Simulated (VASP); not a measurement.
Ga2S, 3 atoms in the cell. The typed cell holds 3 atoms: a = 3.747 Å, b = 3.747 Å, c = 4.955 Å, α = 90.00°, β = 90.00°, γ = 60.00°. The cell was generated, and may not be a known phase.

```yaml
Program: VASP 6.6.1
Task: single point
Functional: PBE
Potentials_or_basis: VASP PAW PBE potentials, release 64 (Ga_d, S)
Cutoff: 520 eV
k_mesh: 10 × 10 × 8
Occupations: gaussian, width 0.1 eV
Spin: no spin polarisation
Dipole_correction: no
Further_INCAR_settings: ALGO = Normal; EDIFF = 1e-06; NBANDS = 23
```

Potentials or basis: VASP PAW PBE potentials, release 64 (Ga_d, S).

Launch:

```bash
$ cat potpaw_PBE.64/Ga_d/POTCAR potpaw_PBE.64/S/POTCAR > POTCAR
$ mpirun -np 1 vasp_std > vasp.out
```

Hardware: 1 thread of Intel(R) Xeon(R) Platinum 8259CL CPU @ 2.50GHz (Skylake/Cascade Lake) (shared host).

Q: How long does it take, and how much memory?

A: Run time: 4.2 min on 1 thread of Intel(R) Xeon(R) Platinum 8259CL CPU @ 2.50GHz (Skylake/Cascade Lake) (shared host), peak memory 0.37 GiB. Counts: scf iterations 13, k points 227.
